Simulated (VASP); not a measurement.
# NaCl (Fm-3m) in VASP: further runs

The runs below take NaCl through single point, with PBE.

Program: VASP 6.6.1. These are calculated values, not measurements. Logs are shortened: lines on timing, memory, paths and dates and some standing lists are left out, and cuts for length are marked.

### 1 The cell of the first run

Symmetry: Fm-3m, No. 225, cubic system. Conventional cell: a = 5.357 Å, b = 5.357 Å, c = 5.357 Å, α = 90.00°, β = 90.00°, γ = 90.00°. Na (site symmetry m-3m) has 6 Cl at 2.68 Å within 3.5 Å. Within 3.5 Å of Cl (site symmetry m-3m) lie 6 Na at 2.68 Å.

### 2 Single point, PBE

Contents of INCAR:

```
PREC = Accurate
ENCUT = 500
EDIFF = 1E-6
ISMEAR = 0
SIGMA = 0.02
LREAL = False
LASPH = True
NELM = 120
ALGO = Normal
ISIF = 2
LWAVE = False
LCHARG = False
GGA = PE
NBANDS = 14
GGA_COMPAT = False
```

Contents of KPOINTS:

```
Automatic mesh
0
Gamma
  10 10 10
```

Contents of POSCAR:

```
NaCl
1.0
    0.0000000000      2.6784731033      2.6784731033
    2.6784731033      0.0000000000      2.6784731033
    2.6784731033      2.6784731033      0.0000000000
Na Cl
1 1
Direct
    0.0000000000      0.0000000000      0.0000000000
    0.5000000000      0.5000000000      0.5000000000
```

Potentials or basis: VASP PAW PBE potentials, release 64 (Na_pv, Cl).

Command:

```sh
cat potpaw_PBE.64/Na_pv/POTCAR potpaw_PBE.64/Cl/POTCAR > POTCAR
mpirun -np 1 vasp_std > vasp.out
```

OUTCAR:

```text
PREC = Accurate
   ENCUT = 500
   EDIFF = 1E-6
   ISMEAR = 0
   LREAL = False
   LASPH = True
   NELM = 120
   ISIF = 2
   GGA = PE

 ion  position               nearest neighbor table
   1  0.000  0.000  0.000-   2 2.68   2 2.68   2 2.68   2 2.68   2 2.68   2 2.68
   2  0.500  0.500  0.500-   1 2.68   1 2.68   1 2.68   1 2.68   1 2.68   1 2.68

  LATTYP: Found a face centered cubic cell.
 ALAT       =     5.3569462066

  Lattice vectors:

 A1 = (   0.0000000000,   2.6784731033,   2.6784731033)
 A2 = (   2.6784731033,   0.0000000000,   2.6784731033)
 A3 = (   2.6784731033,   2.6784731033,   0.0000000000)

Analysis of symmetry for initial positions (statically):
=====================================================================
 Subroutine PRICEL returns:
 Original cell was already a primitive cell.

 Routine SETGRP: Setting up the symmetry group for a
 face centered cubic supercell.

 Subroutine GETGRP returns: Found 48 space group operations
 (whereof 48 operations were pure point group operations)
 out of a pool of 48 trial point group operations.

The static configuration has the point symmetry O_h .

Analysis of symmetry for dynamics (positions and initial velocities):
=====================================================================
 Subroutine PRICEL returns:
 Original cell was already a primitive cell.

 Routine SETGRP: Setting up the symmetry group for a
 face centered cubic supercell.

 Subroutine GETGRP returns: Found 48 space group operations
 (whereof 48 operations were pure point group operations)
 out of a pool of 48 trial point group operations.

The dynamic configuration has the point symmetry O_h .

 Subroutine INISYM returns: Found 48 space group operations
 (whereof 48 operations are pure point group operations),
 and found     1 'primitive' translations

----------------------------------------------------------------------------------------

                                     Primitive cell

  volume of cell :      38.4319

  direct lattice vectors                    reciprocal lattice vectors
     0.000000000  2.678473103  2.678473103    -0.186673519  0.186673519  0.186673519
     2.678473103  0.000000000  2.678473103     0.186673519 -0.186673519  0.186673519
     2.678473103  2.678473103  0.000000000     0.186673519  0.186673519 -0.186673519

  length of vectors
     3.787932989  3.787932989  3.787932989     0.323328020  0.323328020  0.323328020

  position of ions in fractional coordinates (direct lattice)
     0.000000000  0.000000000  0.000000000
     0.500000000  0.500000000  0.500000000

  ion indices of the primitive-cell ions
   primitive index   ion index
                 1           1
[... 86 lines left out ...]
   EMIN   =  10.00;   EMAX   =-10.00  energy-range for DOS
   EFERMI =   0.00;   METHOD = LEGACY
   ISMEAR =     0;   SIGMA  =   0.02  broadening in eV -4-tet -1-fermi 0-gaus
   EFERMI_NEDOS =   21; number of points for ismear=-14 and -15
   IALGO  =     38    algorithm
   IMIX   =      4    mixing-type and parameters
     AMIX     =   0.40;   BMIX     =  1.00
     AMIX_MAG =   1.60;   BMIX_MAG =  1.00
  volume/ion in A,a.u.               =      19.22       129.68
  Fermi-wavevector in a.u.,A,eV,Ry     =   1.169195  2.209458 18.599389  1.367017
  Thomas-Fermi vector in A             =   2.305671
   LORBIT       =      0    0 simple, 1 ext, 2 COOP (PROOUT), +10 PAW based schemes
   GGA     = PE    functional components
   LHFCALC =     F    Hartree Fock is set to
   AEXX    =    0.0000 exact exchange contribution
   IVDW    =     0    specifies the selected vdW correction
   LEPSILON=     F    determine dielectric tensor
   LRPA    =     F    only Hartree local field effects (RPA)
 non-spin polarized calculation
 Gauss-broadening in eV      SIGMA  =   0.02
  energy-cutoff  :      500.00
  volume of cell :       38.43
 maximum number of plane-waves:       990
   NGX = 13   NGY = 13   NGZ = 13

 number of electron      13.9999996 magnetization

 Free energy of the ion-electron system (eV)
  ---------------------------------------------------
  ext. energy  EPLUGINS =         0.00000000
  ---------------------------------------------------
  free energy    TOTEN  =        -6.64038567 eV

  energy without entropy =       -6.64038567  energy(sigma->0) =       -6.64038567

 E-fermi :   0.4155     XC(G=0):  -8.8479

 val. band max:        0.2656176075   @ k =   0.0000   0.0000   0.0000
 cond. band min:       6.0390646704   @ k =   0.0000   0.0000   0.0000
 fundamental gap:      5.7734470630
 Fermi energy:         0.4155232400

 k-point     1 :       0.0000    0.0000    0.0000
  band No.  band energies     occupation
      1     -20.3068      2.00000
      2     -20.3068      2.00000
      3     -20.3068      2.00000
      4     -12.7994      2.00000
      5       0.2656      2.00000
      6       0.2656      2.00000
      7       0.2656      2.00000
      8       6.0391      0.00000
      9      11.5028      0.00000
     10      11.5028      0.00000
     11      11.5028      0.00000
     12      13.8802      0.00000
     13      13.8802      0.00000
     14      15.7445      0.00000
[... 377 lines left out ...]
      1     -20.3429      2.00000
      2     -20.3199      2.00000
      3     -20.3185      2.00000
      4     -12.3106      2.00000
      5      -1.5893      2.00000
      6      -0.4452      2.00000
      7      -0.3430      2.00000
      8       8.6226      0.00000
      9       8.9058      0.00000
     10      11.4629      0.00000
     11      14.0086      0.00000
     12      14.8204      0.00000
     13      16.0880      0.00000
     14      19.5631      0.00000

 [... further k-points ...]

------------------------ aborting loop because EDIFF is reached ----------------------------------------

  FORCE on cell =-STRESS in cart. coord.  units (eV):
  Direction    XX          YY          ZZ          XY          YZ          ZX
  --------------------------------------------------------------------------------------
  -------------------------------------------------------------------------------------
  Total        1.5912007      1.5912007      1.5912007      0.0000000      0.0000000     -0.0000000
  in kB       66.3351424     66.3351424     66.3351424      0.0000000      0.0000000     -0.0000000
  external PRESSURE =      66.3351424 kB  Pullay stress =       0.0000000 kB

 VOLUME and BASIS-vectors are now :
 -----------------------------------------------------------------------------
  energy-cutoff  :      500.00
  volume of cell :       38.43
      direct lattice vectors                 reciprocal lattice vectors
     0.000000000  2.678473103  2.678473103    -0.186673519  0.186673519  0.186673519
     2.678473103  0.000000000  2.678473103     0.186673519 -0.186673519  0.186673519
     2.678473103  2.678473103  0.000000000     0.186673519  0.186673519 -0.186673519

 POSITION                                       TOTAL-FORCE (eV/Angst)
 -----------------------------------------------------------------------------------
      0.00000      0.00000      0.00000         0.000000      0.000000      0.000000
      2.67847      2.67847      2.67847        -0.000000     -0.000000     -0.000000
 -----------------------------------------------------------------------------------
    total drift:                                0.000000      0.000000      0.000000

  FREE ENERGIE OF THE ION-ELECTRON SYSTEM (eV)
  ---------------------------------------------------
  free  energy   TOTEN  =        -6.6403856674 eV

  energy  without entropy=       -6.6403856674  energy(sigma->0) =       -6.64038567
```

OSZICAR:

```text
N       E                     dE             d eps       ncg     rms          rms(c)
DAV:   1     0.100900715150E+03    0.10090E+03   -0.70103E+03  1342   0.102E+03
DAV:   2     0.902292238902E+00   -0.99998E+02   -0.92542E+02  1432   0.281E+02
DAV:   3    -0.670372704875E+01   -0.76060E+01   -0.75639E+01  1718   0.709E+01
DAV:   4    -0.681843427259E+01   -0.11471E+00   -0.11464E+00  1484   0.917E+00
DAV:   5    -0.682077772072E+01   -0.23434E-02   -0.23433E-02  1746   0.136E+00    0.225E+00
DAV:   6    -0.664850478392E+01    0.17227E+00   -0.26490E-01  1684   0.336E+00    0.171E+00
DAV:   7    -0.663597646141E+01    0.12528E-01   -0.79854E-02  1760   0.179E+00    0.115E+00
DAV:   8    -0.664043558712E+01   -0.44591E-02   -0.82812E-03  1436   0.847E-01    0.306E-01
DAV:   9    -0.664031551380E+01    0.12007E-03   -0.20052E-04  1646   0.124E-01    0.136E-01
DAV:  10    -0.664038717099E+01   -0.71657E-04   -0.16087E-04  1568   0.128E-01    0.301E-02
DAV:  11    -0.664038522018E+01    0.19508E-05   -0.98844E-06  1682   0.358E-02    0.495E-03
DAV:  12    -0.664038566743E+01   -0.44725E-06   -0.11003E-06  1490   0.120E-02
   1 F= -.66403857E+01 E0= -.66403857E+01  d E =-.135265E-28
```

stdout:

```text
POSCAR found type information on POSCAR NaCl
 POSCAR found :  2 types and       2 ions
 scaLAPACK will be used
 LDA part: xc-table for (Slater+PW92), standard interpolation
 POSCAR, INCAR and KPOINTS ok, starting setup
 FFT: planning ... GRIDC
 FFT: planning ... GRID_SOFT
 FFT: planning ... GRID
 WAVECAR not read
 entering main loop
```

Run time: 16 s. Hardware: 1 thread of Intel Xeon 8481C, shared host; peak memory 0.16 GiB.

What came out:

```yaml
Free_energy: -6.6404 eV
Pressure: 6.6 GPa
Band_gap_on_the_k_mesh: 5.77 eV
```

Caveat: the cell stands under pressure. PBE gaps usually lie below the measured ones, often by a third to a half.

### 3 Single point, PBE

Contents of INCAR:

```
SYSTEM = NaCl
PREC = Accurate
ENCUT = 500
EDIFF = 1E-6
ISMEAR = 0
SIGMA = 0.02
LREAL = .False.
LASPH = .True.
NELM = 120
ALGO = Normal
ISIF = 2
LWAVE = .False.
LCHARG = .False.
GGA = PE
NBANDS = 14
GGA_COMPAT = .False.
```

Contents of KPOINTS:

```
Automatic mesh
0
Gamma
  10 10 10
  0 0 0
```

POSCAR is that of step 2.

Potentials or basis: VASP PAW PBE potentials, release 64 (Na_pv, Cl).

Command:

```sh
cat potpaw_PBE.64/Na_pv/POTCAR potpaw_PBE.64/Cl/POTCAR > POTCAR
mpirun -np 1 vasp_std > vasp.out
```

Run time: 16 s. Hardware: 1 thread of Intel Xeon 8481C, shared host; peak memory 0.16 GiB.

The run converged. Its results:

| Property | Result |
| --- | --- |
| Free energy | -6.6404 eV |
| Pressure | 6.6 GPa |
| Band gap on the k mesh | 5.77 eV |

Levels at points of the mesh, in eV from the valence-band top:
```
           k point  band 3  band 4  band 5  band 6  band 7  band 8  band 9  band 10  band 11  band 12
(0.00, 0.00, 0.00)  -20.57  -13.06    0.00    0.00    0.00    5.77   11.24    11.24    11.24    13.61
(0.50, 0.00, 0.00)  -20.58  -12.53   -2.44   -0.36   -0.36    7.53   11.33    11.33    11.95    16.05
(0.50, 0.50, 0.00)  -20.59  -12.48   -2.11   -0.76   -0.76    7.89    7.98    12.48    15.82    16.23
```

Caveat: the cell stands under pressure. A hybrid or GW would open this gap; PBE tends to underestimate it.
